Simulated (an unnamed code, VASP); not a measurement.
## Two plane-wave programs on As

The input POSCAR:

```
As
1.0
   14.0000000000      0.0000000000      0.0000000000
    0.0000000000     14.4000000000      0.0000000000
    0.0000000000      0.0000000000     14.8000000000
As
1
Direct
    0.5000000000      0.5000000000      0.5000000000
```

File INCAR.step1:

```
PREC = Accurate
ENCUT = 520
EDIFF = 1E-5
ISMEAR = -1
SIGMA = 0.01
LREAL = F
LASPH = T
NELM = 150
ALGO = Normal
ISIF = 2
LWAVE = T
LCHARG = F
ISPIN = 2
MAGMOM = 3
LORBIT = 11
NBANDS = 12
GGA = PE
ISYM = 0
```

Contents of INCAR.step2:

```
PREC = Accurate
ENCUT = 520
EDIFF = 1E-7
ISMEAR = -1
SIGMA = 0.01
LREAL = F
LASPH = T
NELM = 150
ALGO = Normal
ISIF = 2
LWAVE = F
LCHARG = F
ISPIN = 2
MAGMOM = 3
LORBIT = 11
GGA = PE
LHFCALC = T
AEXX = 0.25
PRECFOCK = Normal
NBANDS = 12
ISTART = 1
ISYM = 0
```

KPOINTS

```
regular mesh
0
Gamma
  1 1 1
```

Input for the unnamed code:

```yaml
crystal:
  lattice:
    - [14.0, 0.0, 0.0]
    - [0.0, 14.4, 0.0]
    - [0.0, 0.0, 14.8]
  atoms:
    - { symbol: As, position: [0.5, 0.5, 0.5], spin: 3.0 }
  symmetry: { detect: false, time_reversal: true }
hamiltonian:
  xc: pbe0
  pseudopotentials:
    kind: paw
    paw:
      As: "pseudopotentials/As.paw"
basis:
  ecutwfc: 420
  fft_grid_basis: typed
kpoints:
  mp_grid: { grid: [1, 1, 1], shift: [0, 0, 0] }
magnetization:
  spin_polarized: true
scf:
  occupations: { method: fermi_dirac, width: 0.01 }
```

Alike in both runs: task single point; functional PBE0; k mesh 1 × 1 × 1; occupations fermi-dirac, width 0.01 eV; collinear spin.

|  | VASP | unnamed code |
| --- | --- | --- |
| version | VASP 6.6.1 | unnamed code |
| potentials or method | VASP PAW PBE potentials, release 64 (As) | plane waves (420 eV) with PAW, scalar-relativistic |
| plane-wave cutoff (eV) | 520 | 420 |
| valence electrons in the cell | 5 | 15 |

```tsv
	VASP	unnamed code	unnamed code less VASP
gap on the k mesh at the Fermi level (eV)	4.53	4.52	-0.008
net moment per atom (μB)	3.00	3.00	0.000
size of the moment on the site where the two differ most (μB)	1.28	3.00	+1.720
```

Site moments also hang on the region over which each program counts them. VASP's potentials hold 5 valence electrons a cell and the unnamed code's 15, so a difference there can come from the potentials and not from the codes. The unnamed code's warnings: stability check not made.

Cost of the runs:

- unnamed code: 13 s of wall time on 4 threads of an Intel Xeon Platinum 8488C (Sapphire Rapids), started by `dft run input.yaml --threads 4 --pin off --max-ram 10240MiB --backend cpu --events-out ev --progress --plain --runs-dir out`.

Each run was timed once on a host shared with other jobs, which can slow it. A time includes anything else that the run computed. The unnamed code was a development build. These times show the scale of the cost.
